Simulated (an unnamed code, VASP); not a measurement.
# One calculation of Pt, two programs

Contents of POSCAR:

```
Pt
1.0
   -1.6137203601      1.6137203601      1.4846227313
    1.6137203601     -1.6137203601      1.4846227313
    1.6137203601      1.6137203601     -1.4846227313
Pt
1
Direct
    0.0000000000      0.0000000000      0.0000000000
```

File INCAR.step1:

```
ALGO = Normal
EDIFF = 1E-4
ENCUT = 520
GGA = PE
ISMEAR = 0
LASPH = T
LCHARG = F
LREAL = F
LWAVE = T
NBANDS = 11
NELM = 100
PREC = Accurate
SIGMA = 0.15
```

Contents of INCAR.step2:

```
ALGO = Normal
EDIFF = 1E-7
ENCUT = 520
ISIF = 2
ISMEAR = 0
ISTART = 1
LASPH = T
LCHARG = F
LMIXTAU = T
LREAL = F
LWAVE = F
METAGGA = R2SCAN
NBANDS = 11
NELM = 100
PREC = Accurate
SIGMA = 0.15
```

Contents of KPOINTS:

```
k-points
0
Gamma
  30 30 30
```

Input for the unnamed code:

```yaml
crystal:
  lattice:
    - [-1.6137203601, 1.6137203601, 1.4846227313]
    - [1.6137203601, -1.6137203601, 1.4846227313]
    - [1.6137203601, 1.6137203601, -1.4846227313]
  atoms:
    - { symbol: Pt, position: [0.0, 0.0, 0.0] }
basis:
  ecutwfc: 500
kpoints:
  mp_grid: { grid: [30, 30, 30] }
hamiltonian:
  xc: r2scan
scf:
  occupations: { method: gaussian, width: 0.15 }
output:
  forces: true
  stress: true
  eigenvalues: true
```

Alike in both runs: task single point; functional r2SCAN; k mesh 30 × 30 × 30; occupations gaussian, width 0.15 eV; no spin polarisation.

```csv
,VASP,unnamed code
version,VASP 6.6.1,unnamed code
potentials or method,"VASP PAW PBE potentials, release 64 (Pt)","scalar-relativistic, plane waves, PAW"
plane-wave cutoff (eV),520,500
valence electrons in the cell,10,18
```

|  | VASP | unnamed code | unnamed code less VASP |
| --- | --- | --- | --- |
| gap on the k mesh at the Fermi level (eV) | none | none | - |
| pressure (GPa) | 0.5 | -0.2 | -0.63 |
| traceless stress, the component that is largest in VASP (GPa) | -5.43 | -5.40 | +0.025 |

VASP's potentials were made for PBE, not for r2SCAN. A gap of «none» marks a metal or a gap that the smearing closes. The functional is the same, so the differences come from potentials, cutoffs and numerics. VASP's potentials hold 10 valence electrons a cell and the unnamed code's 18, so a difference there can come from the potentials and not from the codes.

Neither program's run includes spin-orbit coupling.

Run times:

- unnamed code: 26 s of wall time on 1 thread of an Intel Xeon Platinum 8488C (Sapphire Rapids), started by `dft run input.yaml --threads 1 --pin off --max-ram 2560MiB --backend cpu --events-out ev --progress --plain --runs-dir out`.

Each run was timed once on a host shared with other jobs, which can slow it. A time includes anything else that the run computed. The unnamed code was a development build.
